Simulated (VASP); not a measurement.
Al4P4CO, 10 atoms in the cell. The cell holds a slab with vacuum, 10 atoms: a = 7.854 Å, b = 7.854 Å, c = 18.002 Å, α = 90.00°, β = 90.00°, γ = 120.00°. 

* Program: VASP 6.6.1
* Task: single point
* Functional: PBE
* Dispersion: D3(BJ)
* Potentials or basis: VASP PAW PBE potentials, release 64 (Al, P, C, O)
* Cutoff: 520 eV
* k mesh: 6 × 6 × 1
* Occupations: gaussian, width 0.05 eV
* Spin: no spin polarisation
* Dipole correction: yes
* Further INCAR settings: ALGO = Normal; EDIFF = 1e-06; NBANDS = 32; NELMDL = -8

Potentials or basis: VASP PAW PBE potentials, release 64 (Al, P, C, O).

Launch:

```console
$ cat potpaw_PBE.64/Al/POTCAR potpaw_PBE.64/P/POTCAR potpaw_PBE.64/C/POTCAR potpaw_PBE.64/O/POTCAR > POTCAR
$ mpirun -np 1 vasp_std > vasp.out
```

Hardware: 1 thread of Intel(R) Xeon(R) 6975P-C (Granite Rapids), with other jobs on the host.

**Question.** How long does it take, and how much memory?

**Answer.** Wall time 7 min on 1 thread of Intel(R) Xeon(R) 6975P-C (Granite Rapids), on a shared host, peak memory 1.1 GiB. Counts: scf iterations 28, k points 7.
